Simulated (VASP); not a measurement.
# BeS (F-43m) in VASP: further runs

BeS is run at these levels: LDA; tasks: equation of state.

All numbers are computed with VASP 6.6.1; they aren't measurements. Logs are shortened: lines on timing, memory, paths and dates and some standing lists are left out, and cuts for length are marked.

### 1 The cell of the first run

It takes space group F-43m (No. 216, cubic). Conventional cell: a = 4.850 Å, b = 4.850 Å, c = 4.850 Å, α = 90.00°, β = 90.00°, γ = 90.00°. Within 2.8 Å of S (site symmetry -43m) lie 4 Be at 2.10 Å. Be (site symmetry -43m) has 4 S at 2.10 Å within 2.8 Å.

### 2 Equation of state, LDA

Contents of POSCAR.step1:

```
BeS
1.0
    0.0000000000      2.3585279036      2.3585279036
    2.3585279036      0.0000000000      2.3585279036
    2.3585279036      2.3585279036      0.0000000000
S Be
1 1
Direct
    0.7500000000      0.7500000000      0.7500000000
    0.0000000000      0.0000000000      0.0000000000
```

Contents of POSCAR.step2:

```
BeS
1.0
    0.0000000000      2.3922257121      2.3922257121
    2.3922257121      0.0000000000      2.3922257121
    2.3922257121      2.3922257121      0.0000000000
S Be
1 1
Direct
    0.7500000000      0.7500000000      0.7500000000
    0.0000000000      0.0000000000      0.0000000000
```

Contents of POSCAR.step3:

```
BeS
1.0
    0.0000000000      2.4250000000      2.4250000000
    2.4250000000      0.0000000000      2.4250000000
    2.4250000000      2.4250000000      0.0000000000
S Be
1 1
Direct
    0.7500000000      0.7500000000      0.7500000000
    0.0000000000      0.0000000000      0.0000000000
```

Contents of POSCAR.step4:

```
BeS
1.0
    0.0000000000      2.4569115543      2.4569115543
    2.4569115543      0.0000000000      2.4569115543
    2.4569115543      2.4569115543      0.0000000000
S Be
1 1
Direct
    0.7500000000      0.7500000000      0.7500000000
    0.0000000000      0.0000000000      0.0000000000
```

Contents of POSCAR.step5:

```
BeS
1.0
    0.0000000000      2.4880150024      2.4880150024
    2.4880150024      0.0000000000      2.4880150024
    2.4880150024      2.4880150024      0.0000000000
S Be
1 1
Direct
    0.7500000000      0.7500000000      0.7500000000
    0.0000000000      0.0000000000      0.0000000000
```

Contents of INCAR:

```
SYSTEM = BeS
  GGA = CA
  ISMEAR = 0
  SIGMA = 0.03
  LWAVE = .False.
  LCHARG = .False.
  ISIF = 2
  NSW = 0
  PREC = Accurate
  LASPH = .True.
  LREAL = .False.
  ALGO = Normal
  EDIFF = 1E-7
  NELM = 120
  GGA_COMPAT = .False.
  ENCUT = 340
  EFERMI = MIDGAP
```

Contents of KPOINTS:

```
Automatic mesh
0
Gamma
  8 8 8
  0 0 0
```

Potentials or basis: VASP PAW LDA potentials, release 64 (S, Be).

Launch:

```sh
> cat potpaw_LDA.64/S/POTCAR potpaw_LDA.64/Be/POTCAR > POTCAR
> cp POSCAR.step1 POSCAR
> mpirun -np 1 vasp_std > vasp.out
> cp POSCAR.step2 POSCAR
> mpirun -np 1 vasp_std > vasp.out
> cp POSCAR.step3 POSCAR
> mpirun -np 1 vasp_std > vasp.out
> cp POSCAR.step4 POSCAR
> mpirun -np 1 vasp_std > vasp.out
> cp POSCAR.step5 POSCAR
> mpirun -np 1 vasp_std > vasp.out
```

OUTCAR:

```text
SYSTEM = BeS
   GGA = CA
   ISMEAR = 0
   ISIF = 2
   NSW = 0
   PREC = Accurate
   LASPH = .True.
   LREAL = .False.
   EDIFF = 1E-7
   NELM = 120
   ENCUT = 340
   EFERMI = MIDGAP

 Found     29 irreducible k-points:

 Following reciprocal coordinates:
            Coordinates               Weight
  0.000000  0.000000  0.000000      1.000000
  0.125000  0.000000  0.000000      8.000000
  0.250000  0.000000  0.000000      8.000000
  0.375000  0.000000  0.000000      8.000000
  0.500000  0.000000  0.000000      4.000000
  0.125000  0.125000  0.000000      6.000000
   k-points           NKPTS =     29   k-points in BZ     NKDIM =     29   number of bands    NBANDS=      8
   number of dos      NEDOS =    301   number of ions     NIONS =      2
   total plane-waves  NPLWV =  13824
   dimension x,y,z NGX =    24 NGY =   24 NGZ =   24
   dimension x,y,z NGXF=    48 NGYF=   48 NGZF=   48
   ions per type =               1   1
   NGX,Y,Z   is equivalent  to a cutoff of  11.34, 11.34, 11.34 a.u.
   NGXF,Y,Z  is equivalent  to a cutoff of  22.68, 22.68, 22.68 a.u.
 SYSTEM =  BeS
   PREC   = accura    normal or accurate (medium, high low for compatibility)
   ISTART =      0    job   : 0-new  1-cont  2-samecut
   ICHARG =      2    charge: 1-file 2-atom 10-const
   ISPIN  =      1    spin polarized calculation?
   LNONCOLLINEAR =      F non collinear calculations
   LSORBIT =      F    spin-orbit coupling
   LASPH  =      T    aspherical Exc in radial PAW
   ENCUT  =  340.0 eV  24.99 Ry    5.00 a.u.   5.29  5.29  5.29*2*pi/ulx,y,z
   NELM   =    120;   NELMIN=  2; NELMDL=  0     # of ELM steps
   EDIFF  = 0.1E-06   stopping-criterion for ELM
   LREAL  =      F    real-space projection
   EDIFFG = 0.1E-05   stopping-criterion for IOM
   NSW    =      0    number of steps for IOM
   IBRION =     -1    ionic relax: 0-MD 1-quasi-New 2-CG
   NFREE  =      0    steps in history (QN), initial steepest desc. (CG)
   ISIF   =      2    stress and relaxation
   ISYM   =      2    0-nonsym 1-usesym 2-fastsym
   POTIM  = 0.5000    time-step for ionic-motion
   TEBEG  =    0.0;   TEEND  =   0.0 temperature during run

   SCALEE = 1.0000    scale energy and forces
   PSTRESS=    0.0 pullay stress
   NELECT =       8.0000    total number of electrons
   NUPDOWN=      -1.0000    fix difference up-down
   EMIN   =  10.00;   EMAX   =-10.00  energy-range for DOS
   EFERMI =   0.00;   METHOD = MIDGAP
   ISMEAR =     0;   SIGMA  =   0.03  broadening in eV -4-tet -1-fermi 0-gaus
   EFERMI_NEDOS =   21; number of points for ismear=-14 and -15
   IALGO  =     38    algorithm
   IMIX   =      4    mixing-type and parameters
     AMIX     =   0.40;   BMIX     =  1.00
     AMIX_MAG =   1.60;   BMIX_MAG =  1.00
  volume/ion in A,a.u.               =      15.40       103.93
  Fermi-wavevector in a.u.,A,eV,Ry     =   1.044500  1.973819 14.843691  1.090981
  Thomas-Fermi vector in A             =   2.179255
   LORBIT       =      0    0 simple, 1 ext, 2 COOP (PROOUT), +10 PAW based schemes
   GGA     = CA    functional components
   LHFCALC =     F    Hartree Fock is set to
   AEXX    =    0.0000 exact exchange contribution
   IVDW    =     0    specifies the selected vdW correction
   LEPSILON=     F    determine dielectric tensor
   LRPA    =     F    only Hartree local field effects (RPA)

   CSHIFT  =0.1000    complex shift for real part using Kramers Kronig

   OMEGAMAX=  -1.0    maximum frequency
 non-spin polarized calculation
 Gauss-broadening in eV      SIGMA  =   0.03
  energy-cutoff  :      340.00
  volume of cell :       30.80
 maximum number of plane-waves:       447
 NGX is ok and might be reduce to    24

 number of electron       7.9999999 magnetization

 Free energy of the ion-electron system (eV)
  ---------------------------------------------------
  ext. energy  EPLUGINS =         0.00000000
  ---------------------------------------------------
  free energy    TOTEN  =       -11.04164680 eV

  energy without entropy =      -11.04164680  energy(sigma->0) =      -11.04164680

 E-fermi :   4.7912     XC(G=0):  -9.6864

 val. band max:        3.2639194954   @ k =   0.0000   0.0000   0.0000
 cond. band min:       6.3185373340   @ k =   0.5000   0.5000   0.0000
 fundamental gap:      3.0546178387
 Fermi energy:         4.7912284147

 k-point     1 :       0.0000    0.0000    0.0000
  band No.  band energies     occupation
      1      -9.9011      2.00000
      2       3.2639      2.00000
      3       3.2639      2.00000
      4       3.2639      2.00000
      5       8.3104      0.00000
      6       8.8279      0.00000
      7       8.8279      0.00000
      8       8.8279      0.00000

 k-point     2 :       0.1250    0.0000    0.0000
  band No.  band energies     occupation
      1      -9.7404      2.00000
      2       2.1276      2.00000
      3       3.0844      2.00000
      4       3.0844      2.00000
      5       8.4589      0.00000
      6       9.1515      0.00000
      7       9.1515      0.00000
      8       9.8216      0.00000

 k-point     3 :       0.2500    0.0000    0.0000
  band No.  band energies     occupation
      1      -9.3009      2.00000
      2       0.1658      2.00000
      3       2.7223      2.00000
      4       2.7223      2.00000
      5       8.4237      0.00000
      6       9.6639      0.00000
      7       9.6639      0.00000
      8      11.7981      0.00000

 k-point     4 :       0.3750    0.0000    0.0000
  band No.  band energies     occupation
      1      -8.7524      2.00000
      2      -1.4527      2.00000
      3       2.4272      2.00000
      4       2.4272      2.00000
      5       8.3626      0.00000
      6       9.7578      0.00000
      7       9.7578      0.00000
      8      13.3210      0.00000

 k-point     5 :       0.5000    0.0000    0.0000
  band No.  band energies     occupation
      1      -8.4730      2.00000
      2      -2.1062      2.00000
      3       2.3189      2.00000
      4       2.3189      2.00000
      5       8.3348      0.00000
      6       9.7017      0.00000
      7       9.7017      0.00000
      8      13.8002      0.00000

 k-point     6 :       0.1250    0.1250    0.0000
  band No.  band energies     occupation
      1      -9.6869      2.00000
      2       2.3169      2.00000
      3       2.7351      2.00000
      4       2.7351      2.00000
      5       8.3044      0.00000
      6       9.5105      0.00000
      7       9.6887      0.00000
      8       9.6887      0.00000

 [... further k-points ...]

------------------------ aborting loop because EDIFF is reached ----------------------------------------

  FORCE on cell =-STRESS in cart. coord.  units (eV):
  Direction    XX          YY          ZZ          XY          YZ          ZX
  --------------------------------------------------------------------------------------
  -------------------------------------------------------------------------------------
  Total       -1.7470655     -1.7470655     -1.7470655     -0.0000000     -0.0000000      0.0000000
  in kB      -90.8721482    -90.8721482    -90.8721482     -0.0000000     -0.0000000      0.0000000
  external PRESSURE =     -90.8721482 kB  Pullay stress =       0.0000000 kB

 VOLUME and BASIS-vectors are now :
 -----------------------------------------------------------------------------
  energy-cutoff  :      340.00
  volume of cell :       30.80
      direct lattice vectors                 reciprocal lattice vectors
     0.000000000  2.488015002  2.488015002    -0.200963418  0.200963418  0.200963418
     2.488015002  0.000000000  2.488015002     0.200963418 -0.200963418  0.200963418
     2.488015002  2.488015002  0.000000000     0.200963418  0.200963418 -0.200963418

 POSITION                                       TOTAL-FORCE (eV/Angst)
 -----------------------------------------------------------------------------------
      3.73202      3.73202      3.73202         0.000000      0.000000      0.000000
      0.00000      0.00000      0.00000        -0.000000      0.000000     -0.000000
 -----------------------------------------------------------------------------------
    total drift:                               -0.000000     -0.000000     -0.000000

  FREE ENERGIE OF THE ION-ELECTRON SYSTEM (eV)
  ---------------------------------------------------
  free  energy   TOTEN  =       -11.0416467999 eV

  energy  without entropy=      -11.0416467999  energy(sigma->0) =      -11.04164680
```

Wall time 8.3 s (1 thread of Intel Xeon 6975P-C (Granite Rapids), shared host); peak memory 0.12 GiB.

Results:

```yaml
Equilibrium_volume: 13.81 Å³/atom
Bulk_modulus: 102 GPa
Pressure_derivative_of_the_bulk_modulus: "3.8 (rough: it moves with the points fitted)"
```

Energy against volume, from the lowest point:
| volume (Å³/atom) | energy (meV/atom) |
| --- | --- |
| 13.120 | 11.43 |
| 13.690 | 0.00 |
| 14.261 | 4.21 |
| 14.831 | 21.24 |
| 15.401 | 48.84 |

### 3 Equation of state, LDA

Contents of POSCAR.step1:

```
BeS
1.0
    0.0000000000      2.3499513627      2.3499513627
    2.3499513627      0.0000000000      2.3499513627
    2.3499513627      2.3499513627      0.0000000000
S Be
1 1
Direct
    0.7500000000      0.7500000000      0.7500000000
    0.0000000000      0.0000000000      0.0000000000
```

Contents of POSCAR.step2:

```
BeS
1.0
    0.0000000000      2.3754963136      2.3754963136
    2.3754963136      0.0000000000      2.3754963136
    2.3754963136      2.3754963136      0.0000000000
S Be
1 1
Direct
    0.7500000000      0.7500000000      0.7500000000
    0.0000000000      0.0000000000      0.0000000000
```

Contents of POSCAR.step3:

```
BeS
1.0
    0.0000000000      2.4005033757      2.4005033757
    2.4005033757      0.0000000000      2.4005033757
    2.4005033757      2.4005033757      0.0000000000
S Be
1 1
Direct
    0.7500000000      0.7500000000      0.7500000000
    0.0000000000      0.0000000000      0.0000000000
```

Contents of POSCAR.step4:

```
BeS
1.0
    0.0000000000      2.4250000000      2.4250000000
    2.4250000000      0.0000000000      2.4250000000
    2.4250000000      2.4250000000      0.0000000000
S Be
1 1
Direct
    0.7500000000      0.7500000000      0.7500000000
    0.0000000000      0.0000000000      0.0000000000
```

Contents of POSCAR.step5:

```
BeS
1.0
    0.0000000000      2.4490114626      2.4490114626
    2.4490114626      0.0000000000      2.4490114626
    2.4490114626      2.4490114626      0.0000000000
S Be
1 1
Direct
    0.7500000000      0.7500000000      0.7500000000
    0.0000000000      0.0000000000      0.0000000000
```

Contents of POSCAR.step6:

```
BeS
1.0
    0.0000000000      2.4725610944      2.4725610944
    2.4725610944      0.0000000000      2.4725610944
    2.4725610944      2.4725610944      0.0000000000
S Be
1 1
Direct
    0.7500000000      0.7500000000      0.7500000000
    0.0000000000      0.0000000000      0.0000000000
```

Contents of POSCAR.step7:

```
BeS
1.0
    0.0000000000      2.4956704814      2.4956704814
    2.4956704814      0.0000000000      2.4956704814
    2.4956704814      2.4956704814      0.0000000000
S Be
1 1
Direct
    0.7500000000      0.7500000000      0.7500000000
    0.0000000000      0.0000000000      0.0000000000
```

Edit INCAR of step 2 so:

```diff
@@ -15,3 +15,3 @@
   GGA_COMPAT = .False.
-  ENCUT = 340
+  ENCUT = 650
   EFERMI = MIDGAP
```

Contents of KPOINTS:

```
Automatic mesh
0
Gamma
  12 12 12
  0 0 0
```

Potentials or basis: VASP PAW LDA potentials, release 64 (S, Be).

Launch:

```sh
> cat potpaw_LDA.64/S/POTCAR potpaw_LDA.64/Be/POTCAR > POTCAR
> cp POSCAR.step1 POSCAR
> mpirun -np 1 vasp_std > vasp.out
> cp POSCAR.step2 POSCAR
> mpirun -np 1 vasp_std > vasp.out
> cp POSCAR.step3 POSCAR
> mpirun -np 1 vasp_std > vasp.out
> cp POSCAR.step4 POSCAR
> mpirun -np 1 vasp_std > vasp.out
> cp POSCAR.step5 POSCAR
> mpirun -np 1 vasp_std > vasp.out
> cp POSCAR.step6 POSCAR
> mpirun -np 1 vasp_std > vasp.out
> cp POSCAR.step7 POSCAR
> mpirun -np 1 vasp_std > vasp.out
```

It took 61 s on 1 thread of Intel Xeon 6975P-C (Granite Rapids), shared host; peak memory 0.15 GiB.

The run converged. Its results:

- Equilibrium volume: 13.80 Å³/atom
- Bulk modulus: 102 GPa
- Pressure derivative of the bulk modulus: 3.8

Energy against volume, from the lowest point:
```csv
volume (Å³/atom),energy (meV/atom)
12.977,17.27
13.405,3.78
13.833,0.00
14.261,4.58
14.688,16.38
15.116,34.41
15.544,57.81
```
